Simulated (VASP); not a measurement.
**ZrSn2S3: single point with PBE**

The system is ZrSn2S3.

```
Zr Sn S
1.0
     3.49873    2.01999    3.38297
    -3.49873    2.01999    3.38297
     0.00000   -4.03998    3.38297
Zr Sn S
1 2 3
Direct
  0.00000 0.00000 0.00000
  0.65912 0.65912 0.65912
  0.34088 0.34088 0.34088
  0.00000 0.50000 0.00000
  0.50000 0.00000 0.00000
  0.00000 0.00000 0.50000
```

The cell was generated, and may not be a known phase.

```yaml
Program: VASP 6.6.1
Task: single point
Functional: PBE
Potentials_or_basis: VASP PAW PBE potentials, release 64 (Zr_sv, Sn_d, S)
Cutoff: 500 eV
k_mesh: 3 × 3 × 3
Occupations: gaussian, width 0.1 eV
Spin: collinear spin
Starting_moments: "[1.0, 0.0, 0.0, 0.0, 0.0, 0.0] μB"
```

* Pressure: 0.5 GPa
* Largest force: 0.205 eV/Å
* Net moment: 0.84 μB per cell
* Site moments: Zr +0.26; Sn +0.09; S +0.01 μB
* Valence electrons inside the program's atomic spheres: Zr 9.64; Sn 12.10; S 3.72

Forces on the atoms (eV/Å):
```
Zr   0.000  0.000  0.000
Sn   0.000  0.000 -0.205
Sn   0.000  0.000  0.205
S    0.000  0.000  0.000
S    0.000  0.000  0.000
S    0.000  0.000  0.000
```

Stress tensor (GPa, compression positive):
```
0.20 0.00 0.00
0.00 0.20 0.00
0.00 0.00 1.02
```

Levels at points of the mesh, in eV from the Fermi level:
Spin up:
```csv
k point,band 27,band 28,band 29,band 30,band 31,band 32
"(0.00, 0.00, 0.00)",-2.43,-2.12,-1.48,-1.42,-1.42,0.04
```
Spin down:
```tsv
k point	band 25	band 26	band 27	band 28	band 29	band 30	band 31	band 32
(0.00, 0.00, 0.00)	-2.50	-2.50	-2.40	-1.95	-1.40	-1.16	-1.16	0.29
```

Run time: 98 s on 1 thread of Intel Xeon 8481C (shared host), peak memory 0.3 GiB.

Caveat: the k points lie up to 0.40 Å⁻¹ apart; a moment this small can come from the mesh or the smearing; spin-orbit coupling is left out, which moves the levels of the heavy elements.
